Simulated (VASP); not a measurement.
Input of a VASP 6.6.1 run:

Contents of INCAR:

```
SYSTEM = GaH2
ALGO = Normal
EDIFF = 1E-6
ENCUT = 520
GGA = PS
ISIF = 2
ISMEAR = 0
LASPH = .TRUE.
LCHARG = .TRUE.
LELF = .TRUE.
LREAL = .FALSE.
LVHAR = .TRUE.
LWAVE = .FALSE.
NBANDS = 14
NELM = 100
PREC = Accurate
SIGMA = 0.1
```

Contents of KPOINTS:

```
k-points
0
G
  16 16 16
  0 0 0
```

Contents of POSCAR:

```
GaH2
1.0
    0.0000000000      2.3718510983      2.3718510983
    2.3718510983      0.0000000000      2.3718510983
    2.3718510983      2.3718510983      0.0000000000
Ga H
1 2
Direct
    0.0000000000      0.0000000000      0.0000000000
    0.2500000000      0.2500000000      0.2500000000
    0.7500000000      0.7500000000      0.7500000000
```

Potentials or basis: VASP PAW PBE potentials, release 64 (Ga_d, H).

Run with:

```console
$ cat potpaw_PBE.64/Ga_d/POTCAR potpaw_PBE.64/H/POTCAR > POTCAR
$ mpirun -np 1 vasp_std > vasp.out
```

Predict the band gap on the k mesh.

zero (an odd number of electrons rules out a gap without spin polarisation).

Predict the pressure.

0.0 GPa.

Caveat: the PAW data sets were made with another functional, which shifts forces and pressure a little.

The PBEsol single point behind this (3 atoms in its input) needed 47 s of wall time on one MPI rank of Intel Xeon Platinum 8488C (Sapphire Rapids). The host was shared with other jobs, which can slow a run.
